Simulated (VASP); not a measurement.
## MgSe: single point with PBEsol

Crystal: MgSe.

```
CELL_PARAMETERS angstrom
0.00000 2.96843 2.96843
2.96843 0.00000 2.96843
2.96843 2.96843 0.00000
ATOMIC_POSITIONS crystal
Mg 0.00000 0.00000 0.00000
Se 0.25000 0.25000 0.25000
```

- Program: VASP 6.6.1
- Task: single point
- Functional: PBEsol
- Potentials or basis: VASP PAW PBE potentials, release 64 (Mg, Se)
- Cutoff: 600 eV
- k mesh: 8 × 8 × 8
- Occupations: gaussian, width 0.02 eV
- Spin: no spin polarisation
- Dipole correction: no
- Further INCAR settings: ALGO = Normal; EDIFF = 1e-06; NBANDS = 11

```json
{
  "Pressure": "0.0 GPa",
  "Band gap on the k mesh": "2.52 eV"
}
```

Levels at points of the mesh, in eV from the valence-band top:
```
           k point  band 1  band 2  band 3  band 4  band 5  band 6  band 7  band 8  band 9
(0.00, 0.00, 0.00)  -11.64    0.00    0.00    0.00    2.52    7.07    7.07    7.07   10.26
(0.50, 0.00, 0.00)  -11.07   -3.26   -0.37   -0.37    4.15    6.86    6.86    8.03   11.46
(0.50, 0.50, 0.00)  -10.89   -2.98   -1.13   -1.13    3.28    4.82   10.64   11.20   11.20
```

Run time: 27 s on 1 thread of AMD EPYC 7R43 64-Core Processor (Zen 3), on a shared host, peak memory 0.17 GiB.

Caveat: the PAW data sets were made with another functional, which shifts forces and pressure a little.
